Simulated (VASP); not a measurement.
Wanted: the native input for a VASP 6.6.1 run.

```
Task                   : single point
Functional             : PBE
Dispersion             : D3(BJ)
Potentials or basis    : VASP PAW PBE potentials, release 64 (Al, P)
Cutoff                 : 400 eV
k mesh                 : 9 × 9 × 1
Occupations            : gaussian, width 0.05 eV
Spin                   : no spin polarisation
Dipole correction      : yes
Further INCAR settings : ALGO = Normal; EDIFF = 1e-06; NBANDS = 16; NELMDL = -8
```

The structure of AlP lies in POSCAR:

```
AlP
1.0
    3.9263056458      0.0000000000      0.0000000000
   -1.9631528229      3.4002804323      0.0000000000
    0.0000000000      0.0000000000     17.5175017991
Al P
2 2
Direct
    0.3333333333      0.6666666667      0.2573854966
    0.8333333333      1.0000000000      0.4976452635
    0.6666666667      0.3333333333      0.2568859448
    0.5000000000      1.3333333333      0.4971457117
```

This cell differs from its parent crystal: layers slid over each other.

These files were run (other wordings do the same):

INCAR

```
SYSTEM = AlP
PREC = Accurate
ENCUT = 400
EDIFF = 1E-6
ISMEAR = 0
SIGMA = 0.05
LREAL = .FALSE.
LASPH = .TRUE.
NELM = 120
ALGO = Normal
ISIF = 2
LWAVE = .FALSE.
LCHARG = .FALSE.
LDIPOL = .TRUE.
IDIPOL = 3
DIPOL = 0.5 0.5 0.377
GGA = PE
IVDW = 12
NBANDS = 16
GGA_COMPAT = .FALSE.
NELMDL = -8
```

KPOINTS

```
regular mesh
0
G
  9 9 1
  0 0 0
```

Potentials or basis: VASP PAW PBE potentials, release 64 (Al, P).

Run with:

```console
$ cat potpaw_PBE.64/Al/POTCAR potpaw_PBE.64/P/POTCAR > POTCAR
$ mpirun -np 1 vasp_std > vasp.out
```

Results of the run:

```json
{
  "Largest force": "0.072 eV/Å",
  "Band gap on the k mesh": "1.85 eV (least direct gap 2.04 eV)",
  "Dispersion energy per atom": "-0.166 eV"
}
```

Caveat: the cell differs from its parent crystal (layers slid over each other).

Wall time 2.9 min on 1 thread of Intel Xeon 8481C (shared host), peak memory 0.33 GiB.
